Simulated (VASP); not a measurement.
# Ta5Cu (P-6m2) in VASP: a series of runs, part 2 of 2

VASP 6.6.1. The steps go on from the part before.

## Step 4: Single point, PBE

The input, INCAR:

```
SYSTEM = Ta5Cu
PREC     = Accurate       ! precision mode
ENCUT    = 600            ! plane-wave cutoff, eV
EDIFF    = 1E-6           ! SCF threshold, eV
ISMEAR   = 0              ! smearing method
SIGMA    = 0.2            ! smearing width, eV
LREAL    = .FALSE.        ! projectors in reciprocal space
LASPH    = .TRUE.         ! aspherical terms in the spheres
NELM     = 120            ! most SCF steps
ALGO     = Normal         ! electronic algorithm
ISIF     = 2              ! what is computed and relaxed
LWAVE    = .FALSE.        ! write WAVECAR
LCHARG   = .FALSE.        ! write CHGCAR
GGA      = PE             ! functional
NBANDS   = 42             ! bands
GGA_COMPAT= .FALSE.
```

The input, KPOINTS:

```
Automatic mesh
0
G
  6 6 1
  0 0 0
```

The input, POSCAR:

```
Ta5Cu
1.0
    2.8775026654      0.0000000000      0.0000000000
   -1.4387513327      2.4919904077      0.0000000000
    0.0000000000      0.0000000000     14.7902401636
Ta Cu
5 1
Direct
    0.6666666667      0.3333333333      0.8474386991
    0.0000000000      0.0000000000      0.6734334175
    0.6666666667      0.3333333333      0.5000000000
    0.0000000000      0.0000000000      0.3265665825
    0.6666666667      0.3333333333      0.1525613009
    0.0000000000      0.0000000000      0.0000000000
```

Potentials or basis: VASP PAW PBE potentials, release 64 (Ta_pv, Cu).

Command:

```bash
> cat potpaw_PBE.64/Ta_pv/POTCAR potpaw_PBE.64/Cu/POTCAR > POTCAR
> mpirun -np 1 vasp_std > vasp.out
```

OUTCAR:

```text
SYSTEM = Ta5Cu
   PREC = Accurate
   ENCUT = 600
   EDIFF = 1E-6
   ISMEAR = 0
   LREAL = .FALSE.
   LASPH = .TRUE.
   NELM = 120
   ISIF = 2
   GGA = PE

 ion  position               nearest neighbor table
   1  0.667  0.333  0.847-   6 2.80   6 2.80   6 2.80   2 3.06   2 3.06   2 3.06
   2  0.000  0.000  0.673-   3 3.06   3 3.06   3 3.06   1 3.06   1 3.06   1 3.06
   3  0.667  0.333  0.500-   2 3.06   4 3.06   2 3.06   4 3.06   2 3.06   4 3.06
   4  0.000  0.000  0.327-   3 3.06   3 3.06   3 3.06   5 3.06   5 3.06   5 3.06
   5  0.667  0.333  0.153-   6 2.80   6 2.80   6 2.80   4 3.06   4 3.06   4 3.06
   6  0.000  0.000  0.000-   1 2.80   5 2.80   1 2.80   5 2.80   1 2.80   5 2.80

  LATTYP: Found a hexagonal cell.
 ALAT       =     2.8775026654
 C/A-ratio  =     5.1399570681

  Lattice vectors:

 A1 = (   2.8775026654,   0.0000000000,   0.0000000000)
 A2 = (  -1.4387513327,   2.4919904077,   0.0000000000)
 A3 = (   0.0000000000,   0.0000000000,  14.7902401636)

Analysis of symmetry for initial positions (statically):
=====================================================================
[... 166 lines left out ...]
 cond. band min:       5.8267481276   @ k =   0.1667   0.0000   0.0000
 fundamental gap:      0.0605733511
 Fermi energy:         5.7893071049

 k-point     1 :       0.0000    0.0000    0.0000
  band No.  band energies     occupation
      1     -28.7252      2.00000
      2     -28.6341      2.00000
      3     -28.4192      2.00000
      4     -28.1832      2.00000
      5     -27.9554      2.00000
      6     -27.8259      2.00000
[... 304 lines left out ...]
     41       9.3131      0.00000
     42       9.6242      0.00000

------------------------ aborting loop because EDIFF is reached ----------------------------------------

  FORCE on cell =-STRESS in cart. coord.  units (eV):
  Direction    XX          YY          ZZ          XY          YZ          ZX
  --------------------------------------------------------------------------------------
  -------------------------------------------------------------------------------------
  Total        0.0303860      0.0303860      0.2539051      0.0000000      0.0000000      0.0000000
  in kB        0.4590366      0.4590366      3.8357009      0.0000000      0.0000000      0.0000000
  external PRESSURE =       1.5845914 kB  Pullay stress =       0.0000000 kB

 VOLUME and BASIS-vectors are now :
 -----------------------------------------------------------------------------
  energy-cutoff  :      600.00
  volume of cell :      106.06
      direct lattice vectors                 reciprocal lattice vectors
     2.877502665  0.000000000  0.000000000     0.347523570  0.200642827  0.000000000
    -1.438751333  2.491990408  0.000000000     0.000000000  0.401285654  0.000000000
     0.000000000  0.000000000 14.790240164     0.000000000  0.000000000  0.067612154

 POSITION                                       TOTAL-FORCE (eV/Angst)
 -----------------------------------------------------------------------------------
      1.43875      0.83066     12.53382        -0.000000      0.000000     -0.037661
      0.00000      0.00000      9.96024         0.000000      0.000000     -0.008279
      1.43875      0.83066      7.39512        -0.000000     -0.000000      0.000000
      0.00000      0.00000      4.83000        -0.000000      0.000000      0.008279
      1.43875      0.83066      2.25642         0.000000      0.000000      0.037661
      0.00000      0.00000      0.00000         0.000000     -0.000000      0.000000
 -----------------------------------------------------------------------------------
    total drift:                               -0.000000      0.000000      0.000000

  FREE ENERGIE OF THE ION-ELECTRON SYSTEM (eV)
  ---------------------------------------------------
  free  energy   TOTEN  =       -61.1992701767 eV

  energy  without entropy=      -61.0310211213  energy(sigma->0) =      -61.11514565
```

OSZICAR:

```text
N       E                     dE             d eps       ncg     rms          rms(c)
DAV:   1     0.727292607942E+03    0.72729E+03   -0.37850E+04   588   0.200E+03
DAV:   2    -0.173454525868E+02   -0.74464E+03   -0.72738E+03   598   0.534E+02
DAV:   3    -0.637534721862E+02   -0.46408E+02   -0.41690E+02   712   0.121E+02
[... 17 lines left out ...]
DAV:  21    -0.611994173027E+02    0.83941E-03   -0.22116E-03   728   0.950E-01    0.514E-02
DAV:  22    -0.611993282807E+02    0.89022E-04   -0.12256E-03   878   0.562E-01    0.746E-02
DAV:  23    -0.611992747879E+02    0.53493E-04   -0.29828E-04   832   0.233E-01    0.231E-02
DAV:  24    -0.611992702371E+02    0.45508E-05   -0.53006E-05   776   0.132E-01    0.624E-03
DAV:  25    -0.611992701767E+02    0.60493E-07   -0.68970E-06   680   0.193E-02
   1 F= -.61199270E+02 E0= -.61115146E+02  d E =-.168249E+00
```

stdout:

```text
POSCAR found type information on POSCAR TaCu
 POSCAR found :  2 types and       6 ions
 scaLAPACK will be used
 LDA part: xc-table for (Slater+PW92), standard interpolation
 POSCAR, INCAR and KPOINTS ok, starting setup
 FFT: planning ... GRIDC
 FFT: planning ... GRID_SOFT
 FFT: planning ... GRID
 WAVECAR not read
 entering main loop
```

Run time: 90 s. Hardware: 1 thread of Intel Xeon 8481C, shared host; peak memory 0.25 GiB.

Results:

* Free energy: -61.1993 eV
* Pressure: 0.2 GPa
* Largest force: 0.038 eV/Å
* Band gap on the k mesh: zero (bands 33 and 34 overlap by 1.28 eV)

Forces in eV/Å, atoms in the order of the input:
```
Ta   0.000  0.000 -0.038
Ta   0.000  0.000 -0.008
Ta   0.000  0.000  0.000
Ta   0.000  0.000  0.008
Ta   0.000  0.000  0.038
Cu   0.000  0.000  0.000
```

Levels at points of the mesh, in eV from the Fermi level:
```csv
k point,band 29,band 30,band 31,band 32,band 33,band 34,band 35,band 36,band 37,band 38
"(0.00, 0.00, 0.00)",-0.82,-0.71,0.05,0.60,0.60,0.64,0.64,0.69,0.69,0.92
"(0.50, 0.00, 0.00)",-1.72,-0.94,-0.90,0.34,0.70,0.73,1.14,1.55,1.64,1.69
```

Caveat: the k points lie up to 0.42 Å⁻¹ apart, too coarse for converged energies and pressures of a metal; spin-orbit coupling is left out, which moves the levels of the heavy elements.

## Step 5: Summary

```csv
cell,k mesh,gap on the mesh (eV),pressure (GPa),largest force (eV/Å)
"a = 2.884, b = 2.884, c = 14.740 Å, angles 90.0, 90.0, 120.0°, 6 atoms, atomic positions A",6 × 6 × 1,none,-0.1,0.03
"a = 3.709, b = 3.709, c = 11.350 Å, angles 90.0, 90.0, 120.0°, 6 atoms, atomic positions B",5 × 5 × 2,none,0.3,0.06
"a = 2.878, b = 2.878, c = 14.790 Å, angles 90.0, 90.0, 120.0°, 6 atoms, atomic positions C",6 × 6 × 1,none,0.2,0.04
```

Alike in all rows: task single point; level PBE; potentials or basis VASP PAW PBE potentials, release 64 (Ta_pv, Cu); no spin polarisation; cutoff (eV) 600; smearing gaussian 0.2 eV.

Caveats: all runs use coarse meshes; spin-orbit coupling is left out, which moves the levels of the heavy elements.

Absolute energies hang on the potentials; compare differences alone.

The gap in the log of VASP goes by the Fermi energy; the results here count the filled bands.